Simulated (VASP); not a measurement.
## LiMg6Mo: single point with BLYP

Crystal: LiMg6Mo.

```
Mo Mg Li
1.0
     4.26483   -0.01552    0.00431
    -0.01088    4.25308    4.48311
     0.01956   -4.30547    4.53414
Mo Mg Li
1 6 1
Direct
  0.00000 0.12263 0.12263
  0.50000 0.35408 0.35408
  0.50000 0.89297 0.89297
  0.50000 0.36744 0.88049
  0.50000 0.88049 0.36744
  0.00000 0.12829 0.62259
  0.00000 0.62259 0.12829
  0.00000 0.63151 0.63151
```

```json
{"Program": "VASP 6.6.1", "Task": "single point", "Functional": "BLYP", "Potentials or basis": "VASP PAW PBE potentials, release 64 (Mo_sv, Mg, Li_sv)", "Cutoff": "520 eV", "k mesh": "6 × 5 × 5", "Occupations": "methfessel-paxton, width 0.1 eV", "Spin": "no spin polarisation"}
```

```json
{
  "Largest force": "0.113 eV/Å",
  "Band gap on the k mesh": "zero (an odd number of electrons rules out a gap without spin polarisation)"
}
```

Forces on the atoms (eV/Å):
```
Mo   0.000  0.000  0.034
Mg  -0.001  0.016 -0.101
Mg   0.001 -0.016  0.112
Mg   0.001 -0.090  0.027
Mg  -0.001  0.089 -0.007
Mg  -0.002 -0.036 -0.010
Mg   0.002  0.039 -0.012
Li   0.001 -0.002 -0.043
```

Levels at points of the mesh, in eV from the Fermi level:
```csv
k point,band 11,band 12,band 13,band 14,band 15,band 16,band 17,band 18
"(0.00, 0.00, 0.00)",-0.95,-0.51,-0.38,-0.35,0.12,0.70,0.78,0.83
"(0.50, 0.00, 0.00)",-1.58,-0.87,-0.83,-0.77,-0.53,0.65,0.68,1.08
```

Run time: 4.1 min on 1 thread of Intel(R) Xeon(R) 6975P-C (Granite Rapids), on a shared host, peak memory 0.44 GiB.

Caveat: the PAW data sets were made with another functional, which shifts forces and pressure a little.
